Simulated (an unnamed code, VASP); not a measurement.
# Two plane-wave programs on Pt

INCAR

```
PREC = Accurate
ENCUT = 500
EDIFF = 1E-7
ISMEAR = 0
SIGMA = 0.1
LREAL = False
LASPH = True
NELM = 120
ALGO = Normal
ISIF = 3
LWAVE = False
LCHARG = False
GGA = PE
IBRION = 2
NSW = 80
EDIFFG = -0.015
GGA_COMPAT = False
NELMIN = 4
```

The input KPOINTS:

```
regular mesh
0
Gamma
  8 8 8
```

Contents of POSCAR:

```
Pt
1.0
   -3.9701101066      3.9701101066      0.0000000000
   -3.9701101066      0.0000000000      3.9701101066
    0.0000000000      3.9701101066      3.9701101066
Pt
8
Direct
    0.0000000000      0.0000000000      0.0000000000
    0.5000000000      0.0000000000      0.0000000000
    0.0000000000      0.5000000000      0.0000000000
    0.0000000000      0.0000000000      0.5000000000
    0.5000000000      0.5000000000      0.0000000000
    0.5000000000      0.0000000000      0.5000000000
    0.0000000000      0.5000000000      0.5000000000
    0.5000000000      0.5000000000      0.5000000000
```

Input for the unnamed code:

```yaml
crystal:
  lattice:
    - [-3.9701101066, 3.9701101066, 0.0]
    - [-3.9701101066, 0.0, 3.9701101066]
    - [0.0, 3.9701101066, 3.9701101066]
  atoms:
    - { symbol: Pt, position: [0.0, 0.0, 0.0] }
    - { symbol: Pt, position: [0.5, 0.0, 0.0] }
    - { symbol: Pt, position: [0.0, 0.5, 0.0] }
    - { symbol: Pt, position: [0.0, 0.0, 0.5] }
    - { symbol: Pt, position: [0.5, 0.5, 0.0] }
    - { symbol: Pt, position: [0.5, 0.0, 0.5] }
    - { symbol: Pt, position: [0.0, 0.5, 0.5] }
    - { symbol: Pt, position: [0.5, 0.5, 0.5] }
basis:
  ecutwfc: 420
kpoints:
  mp_grid: { grid: [8, 8, 8] }
hamiltonian:
  xc: pbe
scf:
  occupations: { method: gaussian, width: 0.1 }
output:
  forces: true
  stress: true
  eigenvalues: true
relax:
  adjacent_minimum: "off"
  f_tol: 0.015
  max_steps: 60
  cell: { stress_tol: 0.15 }
```

Alike in both runs: task relaxation of cell and atoms; functional PBE; k mesh 8 × 8 × 8; occupations gaussian, width 0.1 eV; no spin polarisation.

|  | VASP | unnamed code |
| --- | --- | --- |
| version | VASP 6.6.1 | unnamed code |
| potentials or method | VASP PAW PBE potentials, release 64 (Pt) | scalar-relativistic, plane waves, PAW |
| plane-wave cutoff (eV) | 500 | 420 |
| valence electrons in the cell | 80 | 144 |

```csv
,VASP,unnamed code,unnamed code less VASP
"gap on the k mesh at the Fermi level, each at its own relaxed structure (eV)",none,none,-
relaxed volume (Å³/atom),15.61,15.64,+0.037
relaxed length of the cell vector where the two differ most in proportion (Å),5.610,5.615,+0.0044
```

A gap of «none» marks a metal or a gap that the smearing closes. VASP's potentials hold 80 valence electrons a cell and the unnamed code's 144, so a difference there can come from the potentials and not from the codes.

Spin-orbit coupling is off throughout.

How long it took:

|  | unnamed code | VASP |
| --- | --- | --- |
| wall time | 38 s | not given |
| run on | 1 thread | 1 core |
| processor | Intel Xeon Platinum 8488C (Sapphire Rapids) | virtual AMD Turin |
| launch command | `dft run input.yaml --threads 1 --pin off --max-ram 2560MiB --backend cpu --events-out ev --progress --plain --runs-dir out` | `mpirun -np 1 vasp_std > vasp.out` |

Each time is that of a single run on a shared host, so it is rough. The unnamed code's time covers its whole relaxation, of 2 steps. The unnamed code was a development build. These times show the scale of the cost.
